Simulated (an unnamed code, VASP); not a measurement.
**Two plane-wave programs on NbAs**

```
Nb As
1.0
     0.00000    2.27717    2.27717
     2.27717    0.00000    2.27717
     2.27717    2.27717    0.00000
Nb As
1 1
Direct
  0.00000 0.00000 0.00000
  0.50000 0.50000 0.50000
```

Change from the starting cell: volume scaled by 0.68, PAW files.

Alike in both runs: task single point; functional LDA; k mesh 14 × 14 × 14; occupations fermi-dirac, width 0.05 eV; no spin polarisation.

```csv
,VASP,unnamed code
version,VASP 6.6.1,unnamed code
potentials or method,"VASP PAW LDA potentials, release 64 (Nb_sv, As)","PAW with the unnamed code's default frozen-core files, scalar-relativistic"
plane-wave cutoff (eV),500,420
valence electrons in the cell,18,28
```

The unnamed code gave:

| Item | Value |
| --- | --- |
| pressure (GPa) | 146.4 |

Which values does VASP return?

Pressure (GPa): 148.8.

LDA's correlation is that of Perdew and Zunger in VASP and of Perdew and Wang (1992) in the unnamed code. Both programs put the cell under a high pressure, so it lies far from rest at this level. VASP's potentials hold 18 valence electrons a cell and the unnamed code's 28, so a difference there can come from the potentials and not from the codes.

Noted on VASP's run: the cell as given lies far from equilibrium.

Cost of the runs:

- unnamed code: 3.7 s of wall time on 1 thread of an Arm Neoverse V1, started by `dft run input.yaml --threads 1 --pin off --max-ram 2048MiB --backend cpu --events-out ev --progress --plain --runs-dir out`.

Each run was timed once on a host shared with other jobs, which can slow it. A time includes anything else that the run computed. The unnamed code was a development build.
